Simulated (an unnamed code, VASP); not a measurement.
BAs: VASP beside the unnamed code

The input INCAR:

```
SYSTEM = BAs
PREC = Accurate
ENCUT = 500
EDIFF = 1E-6
ISMEAR = 0
SIGMA = 0.01
LREAL = .FALSE.
LASPH = .TRUE.
NELM = 120
ALGO = Normal
ISIF = 2
LWAVE = .FALSE.
LCHARG = .FALSE.
GGA = PE
NBANDS = 11
GGA_COMPAT = .FALSE.
```

The input KPOINTS:

```
regular mesh
0
G
  8 8 8
  0 0 0
```

POSCAR

```
BAs
1.0
    0.0000000000      2.3805122038      2.4161691154
    2.3805122038      0.0000000000      2.4161691154
    2.3805122038      2.3805122038      0.0000000000
B As
1 1
Direct
    0.0000000000      0.0000000000      0.0000000000
    0.2500000000      0.2500000000      0.2500000000
```

Input for the unnamed code:

```yaml
crystal:
  lattice:
    - [0.0, 2.3805122038, 2.4161691154]
    - [2.3805122038, 0.0, 2.4161691154]
    - [2.3805122038, 2.3805122038, 0.0]
  atoms:
    - { symbol: B, position: [0.0, 0.0, 0.0] }
    - { symbol: As, position: [0.25, 0.25, 0.25] }
basis:
  ecutwfc: 420
kpoints:
  mp_grid: { grid: [8, 8, 8] }
  band_path:
    path:
      - [0.0, 0.0, 0.0]
      - [0.0, 0.0, 0.0]
      - [0.3987221919, 0.3987221919, 0.0]
      - [0.0, 0.3984384595, 0.3984384595]
      - [0.5, 0.5, 0.5]
      - [0.0, 0.0, 0.5]
      - [0.003214821, 0.003214821, 0.0064296419]
      - [-0.003214821, -0.003214821, -0.0064296419]
      - [0.003214821, 0.003214821, 0.0064296419]
      - [-0.003214821, -0.003214821, -0.0064296419]
    npoints: 1
hamiltonian:
  xc: pbe
  pseudopotentials: { kind: paw, paw: { folder: soft_1 } }
scf:
  occupations: { method: fixed }
  n_extra_bands: 5
output:
  forces: true
  stress: true
  eigenvalues: true
```

Alike in both runs: task single point; functional PBE; k mesh 8 × 8 × 8; no spin polarisation.

```csv
,VASP,unnamed code
version,VASP 6.6.1,unnamed code
potentials or method,"VASP PAW PBE potentials, release 64 (B, As)","scalar-relativistic, plane waves, PAW"
plane-wave cutoff (eV),500,420
occupations,"gaussian, width 0.01 eV",fixed
valence electrons in the cell,8,18
```

VASP gave:

| Quantity | Value |
| --- | --- |
| gap on the k mesh at the Fermi level (eV) | 1.08 |
| least direct gap on the mesh (eV) | 3.19 |
| pressure (GPa) | 2.7 |
| traceless stress, the component that is largest in VASP (GPa) | -2.08 |

Task: Estimate the unnamed code's values.

Result: gap on the k mesh at the Fermi level (eV): 1.09; least direct gap on the mesh (eV): 3.19; pressure (GPa): 2.1; traceless stress, the component that is largest in VASP (GPa): -2.09.

VASP's potentials hold 8 valence electrons a cell and the unnamed code's 18, so a difference there can come from the potentials and not from the codes.

How long it took:

|  | VASP | unnamed code |
| --- | --- | --- |
| wall time | not given | 4.3 s |
| run on | 1 core | 3 threads |
| processor | Intel Xeon 8259CL | Intel Xeon at 2.6 GHz (Ice Lake) |
| launch command | `mpirun -np 1 vasp_std > vasp.out` | `dft run input.yaml --threads 3 --pin off --max-ram 6144MiB --backend cpu --events-out ev --progress --plain --runs-dir out` |

Each time is that of a single run on a shared host, so it is rough. A time includes anything else that the run computed. The unnamed code was a development build.
